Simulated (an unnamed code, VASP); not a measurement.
## SiRu in VASP and in the unnamed code

```
Si Ru
1.0
     2.94031    0.00000    0.00000
     0.00000    2.94031    0.00000
     0.00000    0.00000    2.94031
Si Ru
1 1
Direct
  0.50000 0.50000 0.50000
  0.00000 0.00000 0.00000
```

Alike in both runs: task single point; functional PBE; k mesh 6 × 6 × 6; occupations gaussian, width 0.1 eV; collinear spin.

```csv
,VASP,unnamed code
version,VASP 6.6.1,unnamed code
potentials or method,"VASP PAW PBE potentials, release 64 (Si, Ru_pv)","scalar-relativistic, plane waves, PAW"
plane-wave cutoff (eV),500,420
valence electrons in the cell,18,20
```

|  | VASP | unnamed code | unnamed code less VASP |
| --- | --- | --- | --- |
| gap on the k mesh at the Fermi level (eV) | none | none | - |
| pressure (GPa) | -0.7 | -0.6 | +0.02 |
| net moment per atom (μB) | 0.00 | 0.00 | 0.000 |

A gap of «none» marks a metal or a gap that the smearing closes. VASP's potentials hold 18 valence electrons a cell and the unnamed code's 20, so a difference there can come from the potentials and not from the codes. The unnamed code's warnings: seeded moment not kept.

Run times:

|  | VASP | unnamed code |
| --- | --- | --- |
| wall time | not given | 0.9 s |
| run on | 1 core | 1 thread |
| processor | Intel Xeon 8259CL | AMD EPYC 9R45 (Zen 5) |
| launch command | `mpirun -np 1 vasp_std > vasp.out` | `dft run input.yaml --threads 1 --pin off --max-ram 2560MiB --backend cpu --events-out ev --progress --plain --runs-dir out` |

Each run was timed once on a shared host, so it is rough. A time includes anything else that the run computed. The unnamed code was a development build. These times show the scale of the cost.
